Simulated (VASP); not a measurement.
# Cr (Pm-3m) in VASP: further runs, part 2 of 2

VASP 6.6.1. The steps go on from the part before.

**3. Single point, r2SCAN**

This run uses another cell than the first one, of 12.45 Å³/atom.

The input, POSCAR:

```
Cr
1.0
    2.3176627286      0.0000000000      0.0000000000
    0.0000000000      2.3176627286      0.0000000000
    0.0000000000      0.0000000000      2.3176627286
Cr
1
Direct
    0.0000000000      0.0000000000      0.0000000000
```

The input, INCAR.step1:

```
SYSTEM = Cr
PREC = Accurate
ENCUT = 550
ISMEAR = -1
SIGMA = 0.1
LREAL = .FALSE.
LASPH = .TRUE.
NELM = 120
NBANDS = 12
GGA = PE
ALGO = Normal
EDIFF = 1E-5
LWAVE = .TRUE.
LCHARG = .FALSE.
GGA_COMPAT = .FALSE.
```

The input, INCAR.step2:

```
SYSTEM = Cr
PREC = Accurate
ENCUT = 550
EDIFF = 1E-6
ISMEAR = -1
SIGMA = 0.1
LREAL = .FALSE.
LASPH = .TRUE.
NELM = 120
ALGO = Normal
ISIF = 2
LWAVE = .FALSE.
LCHARG = .FALSE.
METAGGA = R2SCAN
LMIXTAU = .TRUE.
NBANDS = 12
ISTART = 1
GGA_COMPAT = .FALSE.
```

The input, KPOINTS:

```
Automatic mesh
0
G
  13 13 13
  0 0 0
```

Potentials or basis: VASP PAW PBE potentials, release 64 (Cr_pv).

Run with:

```
$ cat potpaw_PBE.64/Cr_pv/POTCAR > POTCAR
$ cp INCAR.step1 INCAR
$ mpirun -np 1 vasp_std > vasp.out
$ cp INCAR.step2 INCAR
$ mpirun -np 1 vasp_std > vasp.out
```

OUTCAR:

```text
SYSTEM = Cr
   PREC = Accurate
   ENCUT = 550
   EDIFF = 1E-6
   ISMEAR = -1
   LREAL = .FALSE.
   LASPH = .TRUE.
   NELM = 120
   ISIF = 2
   METAGGA = R2SCAN
   ISTART = 1

 ion  position               nearest neighbor table
   1  0.000  0.000  0.000-

  LATTYP: Found a simple cubic cell.
 ALAT       =     2.3176627286

  Lattice vectors:

 A1 = (   2.3176627286,   0.0000000000,   0.0000000000)
 A2 = (   0.0000000000,   2.3176627286,   0.0000000000)
 A3 = (   0.0000000000,   0.0000000000,   2.3176627286)

Analysis of symmetry for initial positions (statically):
=====================================================================
 Subroutine PRICEL returns:
 Original cell was already a primitive cell.

 Routine SETGRP: Setting up the symmetry group for a
 simple cubic supercell.

 Subroutine GETGRP returns: Found 48 space group operations
 (whereof 48 operations were pure point group operations)
 out of a pool of 48 trial point group operations.

The static configuration has the point symmetry O_h .

Analysis of symmetry for dynamics (positions and initial velocities):
[... 167 lines left out ...]
      2     -34.0816      2.00000
      3     -34.0816      2.00000
      4       2.0414      2.00000
      5       6.4333      2.00000
      6       6.4333      2.00000
      7      12.8314      0.00000
      8      12.8314      0.00000
      9      12.8314      0.00000
     10      13.7428      0.00000
     11      31.0230      0.00000
     12      31.0230      0.00000
[... 331 lines left out ...]
 k-point    24 :       0.3846    0.3077    0.0000
  band No.  band energies     occupation
      1     -34.9967      2.00000
      2     -34.7497      2.00000
      3     -33.9254      2.00000
      4       6.0375      2.00000
      5       7.6057      2.00000
      6      10.5986      0.00935
      7      11.2500      0.00001
      8      11.6960      0.00000
      9      12.7510      0.00000
     10      13.7892      0.00000
     11      19.6047      0.00000
     12      25.5362      0.00000

 [... further k-points ...]

------------------------ aborting loop because EDIFF is reached ----------------------------------------

  FORCE on cell =-STRESS in cart. coord.  units (eV):
  Direction    XX          YY          ZZ          XY          YZ          ZX
  --------------------------------------------------------------------------------------
  -------------------------------------------------------------------------------------
  Total        0.0768370      0.0768370      0.0768370      0.0000000      0.0000000      0.0000000
  in kB        9.8885017      9.8885017      9.8885017      0.0000000      0.0000000      0.0000000
  external PRESSURE =       9.8885017 kB  Pullay stress =       0.0000000 kB

 VOLUME and BASIS-vectors are now :
 -----------------------------------------------------------------------------
  energy-cutoff  :      550.00
  volume of cell :       12.45
      direct lattice vectors                 reciprocal lattice vectors
     2.317662729  0.000000000  0.000000000     0.431469164  0.000000000  0.000000000
     0.000000000  2.317662729  0.000000000     0.000000000  0.431469164  0.000000000
     0.000000000  0.000000000  2.317662729     0.000000000  0.000000000  0.431469164

 POSITION                                       TOTAL-FORCE (eV/Angst)
 -----------------------------------------------------------------------------------
      0.00000      0.00000      0.00000         0.000000      0.000000      0.000000
 -----------------------------------------------------------------------------------
    total drift:                                0.000000      0.000000      0.000000

  FREE ENERGIE OF THE ION-ELECTRON SYSTEM (eV)
  ---------------------------------------------------
  free  energy   TOTEN  =       -13.7502043726 eV

  energy  without entropy=      -13.7110251284  energy(sigma->0) =      -13.73061475
```

OUTCAR.step1:

```text
SYSTEM = Cr
   PREC = Accurate
   ENCUT = 550
   ISMEAR = -1
   LREAL = .FALSE.
   LASPH = .TRUE.
[... 577 lines left out ...]
 -----------------------------------------------------------------------------------
      0.00000      0.00000      0.00000         0.000000      0.000000      0.000000
 -----------------------------------------------------------------------------------
    total drift:                                0.000000      0.000000      0.000000

  FREE ENERGIE OF THE ION-ELECTRON SYSTEM (eV)
  ---------------------------------------------------
  free  energy   TOTEN  =        -8.5235429355 eV

  energy  without entropy=       -8.4877322892  energy(sigma->0) =       -8.50563761
```

Run time: 41 s. Hardware: 1 thread of Intel Xeon 8481C, shared host; peak memory 0.13 GiB.

Results:

```yaml
Free_energy: -13.7502 eV
Pressure: 1.0 GPa
Band_gap_on_the_k_mesh: zero (bands 6 and 7 overlap by 1.77 eV)
```

Caveat: the PAW data sets were made with another functional, which shifts forces and pressure a little; the run has no spin polarisation. Spin polarisation is off, so any magnetic state and its effect on volume and gap are missing.
